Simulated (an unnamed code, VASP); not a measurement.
# TlI2 in VASP and in the unnamed code

```
CELL_PARAMETERS angstrom
0.00000 4.04449 4.04449
4.04449 0.00000 4.04449
4.04449 4.04449 0.00000
ATOMIC_POSITIONS crystal
Tl 0.00000 0.00000 0.00000
I 0.25000 0.25000 0.25000
I 0.75000 0.75000 0.75000
```

Alike in both runs: task relaxation of cell and atoms; functional PBE; k mesh 10 × 10 × 10; occupations gaussian, width 0.1 eV; no spin polarisation.

|  | VASP | unnamed code |
| --- | --- | --- |
| version | VASP 6.6.1 | unnamed code |
| potentials or method | VASP PAW PBE potentials, release 64 (Tl_d, I) | scalar-relativistic, plane waves, PAW |
| plane-wave cutoff (eV) | 600 | 420 |
| valence electrons in the cell | 27 | 47 |

VASP gave:

| Item | Value |
| --- | --- |
| gap on the k mesh at the Fermi level, each at its own relaxed structure (eV) | none |
| relaxed volume (Å³/atom) | 45.11 |
| relaxed length of the cell vector where the two differ most in proportion (Å) | 5.763 |

What did the unnamed code give for the same quantities?

gap on the k mesh at the Fermi level, each at its own relaxed structure (eV): none; relaxed volume (Å³/atom): 45.04; relaxed length of the cell vector where the two differ most in proportion (Å): 5.760.

A gap of «none» marks a metal or a gap that the smearing closes. VASP's potentials hold 27 valence electrons a cell and the unnamed code's 47, so a difference there can come from the potentials and not from the codes.

Spin-orbit coupling is off throughout.

Time and hardware:

- unnamed code: 43 s of wall time on 1 thread of an Arm Neoverse V1, started by `dft run input.yaml --threads 1 --pin off --max-ram 2560MiB --backend cpu --events-out ev --progress --plain --runs-dir out`.

Each time is that of a single run on a shared host, so it is rough. The unnamed code's time covers its whole relaxation, of 4 steps. The unnamed code was a development build.
